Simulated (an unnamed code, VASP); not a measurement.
# MnO: VASP and the unnamed code over several settings

```
Mn O
1.0
     0.00000    2.20898    2.20898
     2.20898    0.00000    2.20898
     2.20898    2.20898    0.00000
Mn O
1 1
Cartesian
  0.0000 0.0000 0.0000
  2.2090 2.2090 2.2090
```

Single points on this cell with VASP 6.6.1 and the unnamed code. Each row is one pair of runs. Alike in all rows: spin: collinear, typed start; smearing: fermi-dirac, width 0.05 eV.

| level | k mesh | VASP's potentials, cutoff | unnamed code's potentials, cutoff | gap on the k mesh at the Fermi level (eV), VASP | gap on the k mesh at the Fermi level (eV), the unnamed code | pressure (GPa), VASP | pressure (GPa), the unnamed code | net moment per atom (μB), VASP | net moment per atom (μB), the unnamed code |
| --- | --- | --- | --- | --- | --- | --- | --- | --- | --- |
| LDA | 10 × 10 × 10 | VASP PAW LDA potentials, release 64 (Mn_sv, O), 700 eV | unnamed-code PAW, 420 eV | none | none | -17.5 | -15.2 | 2.22 | 2.27 |
| HSE06 | 5 × 5 × 5 | VASP PAW PBE potentials, release 64 (Mn_pv, O), 520 eV | unnamed-code PAW, 420 eV | 1.49 | 1.49 | 5.0 | 4.3 | 2.50 | 2.50 |
| PBE+D3(BJ) | 10 × 10 × 10 | VASP PAW PBE potentials, release 64 (Mn_pv, O), 520 eV | unnamed-code PAW, 420 eV | none | none | -0.2 | -0.4 | 2.37 | 2.37 |
| r2SCAN+D4 | 10 × 10 × 10 | VASP PAW PBE potentials, release 64 (Mn_pv, O), 520 eV | unnamed-code PAW, 500 eV | none | ? | 2.7 | ? | 2.50 | ? |

**Question.** Fill in what the unnamed code gave in row 4.

**Answer.** gap on the k mesh at the Fermi level (eV): none; pressure (GPa): 2.5; net moment per atom (μB): 2.50.

VASP's potentials hold 19 valence electrons a cell and the unnamed code's 21 in some rows, so a difference there can come from the potentials and not from the codes.

A gap of «none» marks a metal or a gap that the smearing closes.

The k mesh is coarse in some rows, so the values compare programs but aren't converged. Noted on the unnamed code's runs: the magnetic or orbital state may not be the lowest; odd divisions of the mesh miss points on the zone boundary, where band edges often lie, so the gap on the mesh can be too wide.

A gap of «none» marks a metal or a gap under the smearing width.

Wall times: LDA single point in the unnamed code, 1.6 s on 2 threads; PBE+D3(BJ) single point in the unnamed code, 1.8 s on 2 threads; HSE06 single point in the unnamed code, 12 s on 2 threads. Between them, the runs used 1 to 2 threads of various AMD EPYC, Arm Neoverse and Intel Xeon processors. Each time covers all that its run computed. The hosts were shared, and the unnamed code was a development build.
